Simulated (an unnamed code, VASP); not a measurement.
## One calculation of Fe, two programs

```
CELL_PARAMETERS angstrom
-1.34982 1.34982 1.34982
1.34982 -1.34982 1.34982
1.34982 1.34982 -1.34982
ATOMIC_POSITIONS crystal
Fe 0.00000 0.00000 0.00000
```

Alike in both runs: task single point; functional LDA; k mesh 16 × 16 × 16; occupations fermi-dirac, width 0.2 eV; no spin polarisation.

|  | VASP | unnamed code |
| --- | --- | --- |
| version | VASP 6.6.1 | unnamed code |
| potentials or method | VASP PAW LDA potentials, release 64 (Fe), cutoff 600 eV | plane waves (420 eV) with PAW, scalar-relativistic |
| valence electrons in the cell | 8 | 16 |

The unnamed code gave:

```
pressure (GPa) : 2.7
```

What did VASP give for the same quantities?

Pressure (GPa): 2.4.

LDA's correlation is that of Perdew and Zunger in VASP and of Perdew and Wang (1992) in the unnamed code. VASP's potentials hold 8 valence electrons a cell and the unnamed code's 16, so a difference there can come from the potentials and not from the codes.

How long it took:

|  | VASP | unnamed code |
| --- | --- | --- |
| wall time | not given | 0.66 s |
| run on | 1 core | 2 threads |
| processor | Intel Xeon 6975P-C (Granite Rapids) | Arm Neoverse V2 |
| launch command | `mpirun -np 1 vasp_std > vasp.out` | `dft run input.yaml --threads 2 --pin off --max-ram 5120MiB --backend cpu --events-out ev --progress --plain --runs-dir out` |

Each run was timed once on a shared host, so it is rough. A run may also have computed things that aren't shown. The unnamed code was a development build.
